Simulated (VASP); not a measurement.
# TaAs3 (P4/mmm) in VASP: single point with PBE

Aim: the single point of TaAs3 with PBE.

All numbers are computed with VASP 6.6.1; they aren't measurements. Logs are shortened: lines on timing, memory, paths and dates and some standing lists are left out, and cuts for length are marked.

**1. The cell of the first run**

Symmetry: P4/mmm, No. 123, tetragonal system. The conventional cell has a = 3.694 Å, b = 3.694 Å, c = 7.186 Å, α = 90.00°, β = 90.00°, γ = 90.00°. Within 3.3 Å of Ta (site symmetry 4/mmm) lie 6 As at 2.50 to 2.61 Å. As (site symmetry 4mm) has 1 As at 2.18 Å and 1 Ta at 2.50 Å within 2.9 Å. As (site symmetry 4/mmm) has 4 Ta at 2.61 Å within 3.4 Å.

The cell was generated, and may not be a known phase.

**2. Single point, PBE**

Contents of INCAR:

```
PREC = Accurate
ENCUT = 500
EDIFF = 1E-6
ISMEAR = 0
SIGMA = 0.2
LREAL = False
LASPH = True
NELM = 120
ALGO = Normal
ISIF = 2
LWAVE = False
LCHARG = True
GGA = PE
LELF = True
LVHAR = True
NBANDS = 21
GGA_COMPAT = False
```

Contents of KPOINTS:

```
regular mesh
0
Gamma
  5 5 3
```

Contents of POSCAR:

```
TaAs3
1.0
    3.6939755850      0.0000000000      0.0000000000
    0.0000000000      3.6939755850      0.0000000000
    0.0000000000      0.0000000000      7.1857396260
Ta As
1 3
Direct
    0.0000000000      0.0000000000      0.0000000000
    0.0000000000      0.0000000000      0.6514124576
    0.0000000000      0.0000000000      0.3485875424
    0.5000000000      0.5000000000      0.0000000000
```

Potentials or basis: VASP PAW PBE potentials, release 64 (Ta_pv, As).

Started as:

```sh
> cat potpaw_PBE.64/Ta_pv/POTCAR potpaw_PBE.64/As/POTCAR > POTCAR
> mpirun -np 1 vasp_std > vasp.out
```

OUTCAR:

```text
PREC = Accurate
   ENCUT = 500
   EDIFF = 1E-6
   ISMEAR = 0
   LREAL = False
   LASPH = True
   NELM = 120
   ISIF = 2
   GGA = PE

 ion  position               nearest neighbor table
   1  0.000  0.000  0.000-   2 2.50   3 2.50   4 2.61   4 2.61   4 2.61   4 2.61
   2  0.000  0.000  0.651-   3 2.18   1 2.50
   3  0.000  0.000  0.349-   2 2.18   1 2.50
   4  0.500  0.500  0.000-   1 2.61   1 2.61   1 2.61   1 2.61

  LATTYP: Found a simple tetragonal cell.
 ALAT       =     3.6939755850
 C/A-ratio  =     1.9452591011

  Lattice vectors:

 A1 = (   3.6939755850,   0.0000000000,   0.0000000000)
 A2 = (   0.0000000000,   3.6939755850,   0.0000000000)
 A3 = (   0.0000000000,   0.0000000000,   7.1857396260)

Analysis of symmetry for initial positions (statically):
=====================================================================
 Subroutine PRICEL returns:
 Original cell was already a primitive cell.

 Routine SETGRP: Setting up the symmetry group for a
 simple tetragonal supercell.

 Subroutine GETGRP returns: Found 16 space group operations
 (whereof 16 operations were pure point group operations)
 out of a pool of 16 trial point group operations.

The static configuration has the point symmetry D_4h.

Analysis of symmetry for dynamics (positions and initial velocities):
=====================================================================
 Subroutine PRICEL returns:
 Original cell was already a primitive cell.

 Routine SETGRP: Setting up the symmetry group for a
 simple tetragonal supercell.

 Subroutine GETGRP returns: Found 16 space group operations
 (whereof 16 operations were pure point group operations)
 out of a pool of 16 trial point group operations.

The dynamic configuration has the point symmetry D_4h.

 Subroutine INISYM returns: Found 16 space group operations
 (whereof 16 operations are pure point group operations),
 and found     1 'primitive' translations

----------------------------------------------------------------------------------------

                                     Primitive cell

  volume of cell :      98.0527

  direct lattice vectors                    reciprocal lattice vectors
     3.693975585  0.000000000  0.000000000     0.270711047  0.000000000  0.000000000
     0.000000000  3.693975585  0.000000000     0.000000000  0.270711047  0.000000000
     0.000000000  0.000000000  7.185739626     0.000000000  0.000000000  0.139164519

  length of vectors
     3.693975585  3.693975585  7.185739626     0.270711047  0.270711047  0.139164519

  position of ions in fractional coordinates (direct lattice)
     0.000000000  0.000000000  0.000000000
     0.000000000  0.000000000  0.651412458
     0.000000000  0.000000000  0.348587542
     0.500000000  0.500000000  0.000000000

  ion indices of the primitive-cell ions
   primitive index   ion index
                 1           1
                 2           2
                 3           3
                 4           4

----------------------------------------------------------------------------------------

 KPOINTS: regular mesh

Automatic generation of k-mesh.
 Grid dimensions read from file:
 generate k-points for:    5    5    3

 Generating k-lattice:

  Cartesian coordinates                     Fractional coordinates (reciprocal lattice)
     0.054142209  0.000000000  0.000000000     0.200000000  0.000000000  0.000000000
     0.000000000  0.054142209  0.000000000     0.000000000  0.200000000  0.000000000
     0.000000000  0.000000000  0.046388173     0.000000000  0.000000000  0.333333333

  Length of vectors
     0.054142209  0.054142209  0.046388173

  Shift w.r.t. Gamma in fractional coordinates (k-lattice)
     0.000000000  0.000000000  0.000000000

 Subroutine IBZKPT returns following result:
 ===========================================

 Found     12 irreducible k-points:

 Following reciprocal coordinates:
            Coordinates               Weight
  0.000000  0.000000  0.000000      1.000000
  0.200000  0.000000  0.000000      4.000000
  0.400000  0.000000  0.000000      4.000000
  0.200000  0.200000  0.000000      4.000000
  0.400000  0.200000  0.000000      8.000000
  0.400000  0.400000  0.000000      4.000000
  0.000000  0.000000  0.333333      2.000000
  0.200000  0.000000  0.333333      8.000000
  0.400000  0.000000  0.333333      8.000000
  0.200000  0.200000  0.333333      8.000000
  0.400000  0.200000  0.333333     16.000000
  0.400000  0.400000  0.333333      8.000000
   k-points           NKPTS =     12   k-points in BZ     NKDIM =     12   number of bands    NBANDS=     21
   number of dos      NEDOS =    301   number of ions     NIONS =      4
   total plane-waves  NPLWV =  42336
   dimension x,y,z NGX =    28 NGY =   28 NGZ =   54
   dimension x,y,z NGXF=    56 NGYF=   56 NGZF=  108
   ions per type =               1   3
   NGX,Y,Z   is equivalent  to a cutoff of  12.60, 12.60, 12.49 a.u.
   NGXF,Y,Z  is equivalent  to a cutoff of  25.20, 25.20, 24.99 a.u.
 SYSTEM =  unknown system
   PREC   = accura    normal or accurate (medium, high low for compatibility)
   ISTART =      0    job   : 0-new  1-cont  2-samecut
   ICHARG =      2    charge: 1-file 2-atom 10-const
   ISPIN  =      1    spin polarized calculation?
   LNONCOLLINEAR =      F non collinear calculations
   LSORBIT =      F    spin-orbit coupling
   LASPH  =      T    aspherical Exc in radial PAW
   ENCUT  =  500.0 eV  36.75 Ry    6.06 a.u.   6.73  6.73 13.10*2*pi/ulx,y,z
   NELM   =    120;   NELMIN=  2; NELMDL= -5     # of ELM steps
   EDIFF  = 0.1E-05   stopping-criterion for ELM
   LREAL  =      F    real-space projection
   EDIFFG = 0.1E-04   stopping-criterion for IOM
   NSW    =      0    number of steps for IOM
   IBRION =     -1    ionic relax: 0-MD 1-quasi-New 2-CG
   NFREE  =      0    steps in history (QN), initial steepest desc. (CG)
   ISIF   =      2    stress and relaxation
   ISYM   =      2    0-nonsym 1-usesym 2-fastsym
   POTIM  = 0.5000    time-step for ionic-motion
   TEBEG  =    0.0;   TEEND  =   0.0 temperature during run
   PSTRESS=    0.0 pullay stress
   NELECT =      26.0000    total number of electrons
   NUPDOWN=      -1.0000    fix difference up-down
   EMIN   =  10.00;   EMAX   =-10.00  energy-range for DOS
   EFERMI =   0.00;   METHOD = LEGACY
   ISMEAR =     0;   SIGMA  =   0.20  broadening in eV -4-tet -1-fermi 0-gaus
   EFERMI_NEDOS =   21; number of points for ismear=-14 and -15
   IALGO  =     38    algorithm
   IMIX   =      4    mixing-type and parameters
     AMIX     =   0.40;   BMIX     =  1.00
     AMIX_MAG =   1.60;   BMIX_MAG =  1.00
  volume/ion in A,a.u.               =      24.51       165.42
  Fermi-wavevector in a.u.,A,eV,Ry     =   1.051751  1.987520 15.050484  1.106179
  Thomas-Fermi vector in A             =   2.186806
   LORBIT       =      0    0 simple, 1 ext, 2 COOP (PROOUT), +10 PAW based schemes
   GGA     = PE    functional components
   LHFCALC =     F    Hartree Fock is set to
   AEXX    =    0.0000 exact exchange contribution
   IVDW    =     0    specifies the selected vdW correction
   LEPSILON=     F    determine dielectric tensor
   LRPA    =     F    only Hartree local field effects (RPA)
 non-spin polarized calculation
 Gauss-broadening in eV      SIGMA  =   0.20
  energy-cutoff  :      500.00
  volume of cell :       98.05
 maximum number of plane-waves:      2506
 NGX is ok and might be reduce to    28

 number of electron      25.9999995 magnetization

 Free energy of the ion-electron system (eV)
  ---------------------------------------------------
  ext. energy  EPLUGINS =         0.00000000
  ---------------------------------------------------
  free energy    TOTEN  =       -24.26118516 eV

  energy without entropy =      -24.18683716  energy(sigma->0) =      -24.22401116

 E-fermi :   3.7210     XC(G=0):  -9.5963

 val. band max:        3.7161609674   @ k =   0.2000   0.2000   0.3333
 cond. band min:       3.7465101663   @ k =   0.4000   0.2000   0.3333
 fundamental gap:      0.0303491989
 Fermi energy:         3.7210125071

 k-point     1 :       0.0000    0.0000    0.0000
  band No.  band energies     occupation
      1     -31.5366      2.00000
      2     -31.4468      2.00000
      3     -31.4468      2.00000
      4      -9.6690      2.00000
      5      -8.2210      2.00000
      6      -5.7275      2.00000
[... 13 lines left out ...]
     20       7.5089      0.00000
     21       8.1817      0.00000

 k-point     2 :       0.2000    0.0000    0.0000
  band No.  band energies     occupation
      1     -31.5346      2.00000
      2     -31.4714      2.00000
      3     -31.4424      2.00000
      4      -9.4517      2.00000
      5      -7.8925      2.00000
      6      -5.5308      2.00000
[... 13 lines left out ...]
     20       8.3102      0.00000
     21       8.8998      0.00000

 k-point     3 :       0.4000    0.0000    0.0000
  band No.  band energies     occupation
      1     -31.5314      2.00000
      2     -31.5109      2.00000
      3     -31.4352      2.00000
      4      -9.0797      2.00000
      5      -7.1491      2.00000
      6      -5.1427      2.00000
[... 13 lines left out ...]
     20       8.9517      0.00000
     21      10.1283      0.00000
[... 169 lines left out ...]
 k-point    11 :       0.4000    0.2000    0.3333
  band No.  band energies     occupation
      1     -31.5297      2.00000
      2     -31.5068      2.00000
      3     -31.4601      2.00000
      4      -8.8010      2.00000
      5      -7.2263      2.00000
      6      -5.5786      2.00000
[... 13 lines left out ...]
     20       9.9913      0.00000
     21      10.7687      0.00000

 k-point    12 :       0.4000    0.4000    0.3333
  band No.  band energies     occupation
      1     -31.5269      2.00000
      2     -31.5001      2.00000
      3     -31.5001      2.00000
      4      -8.5516      2.00000
      5      -7.2519      2.00000
      6      -5.3160      2.00000
[... 13 lines left out ...]
     20       7.7165      0.00000
     21       8.9247      0.00000

------------------------ aborting loop because EDIFF is reached ----------------------------------------

  FORCE on cell =-STRESS in cart. coord.  units (eV):
  Direction    XX          YY          ZZ          XY          YZ          ZX
  --------------------------------------------------------------------------------------
  -------------------------------------------------------------------------------------
  Total        0.0530544      0.0530544      0.3861151      0.0000000      0.0000000      0.0000000
  in kB        0.8669069      0.8669069      6.3091069      0.0000000      0.0000000      0.0000000
  external PRESSURE =       2.6809736 kB  Pullay stress =       0.0000000 kB

 VOLUME and BASIS-vectors are now :
 -----------------------------------------------------------------------------
  energy-cutoff  :      500.00
  volume of cell :       98.05
      direct lattice vectors                 reciprocal lattice vectors
     3.693975585  0.000000000  0.000000000     0.270711047  0.000000000  0.000000000
     0.000000000  3.693975585  0.000000000     0.000000000  0.270711047  0.000000000
     0.000000000  0.000000000  7.185739626     0.000000000  0.000000000  0.139164519

 POSITION                                       TOTAL-FORCE (eV/Angst)
 -----------------------------------------------------------------------------------
      0.00000      0.00000      0.00000         0.000000      0.000000      0.000000
      0.00000      0.00000      4.68088         0.000000     -0.000000      0.099046
      0.00000      0.00000      2.50486        -0.000000     -0.000000     -0.099046
      1.84699      1.84699      0.00000         0.000000      0.000000      0.000000
 -----------------------------------------------------------------------------------
    total drift:                               -0.000000     -0.000000     -0.000000

  FREE ENERGIE OF THE ION-ELECTRON SYSTEM (eV)
  ---------------------------------------------------
  free  energy   TOTEN  =       -24.2611851560 eV

  energy  without entropy=      -24.1868371594  energy(sigma->0) =      -24.22401116
```

It took 15 s on 1 thread of Intel Xeon 8481C, shared host; peak memory 0.19 GiB.

What came out:

* Free energy: -24.2612 eV
* Pressure: 0.3 GPa
* Largest force: 0.099 eV/Å
* Band gap on the k mesh: zero (bands 13 and 14 overlap by 0.39 eV)

Forces in eV/Å, atoms in the order of the input:
```
Ta   0.000  0.000  0.000
As   0.000  0.000  0.099
As   0.000  0.000 -0.099
As   0.000  0.000  0.000
```

Caveat: spin-orbit coupling is left out, which moves the levels of the heavy elements.

The gap in the log of VASP goes by the Fermi energy; the results here count the filled bands.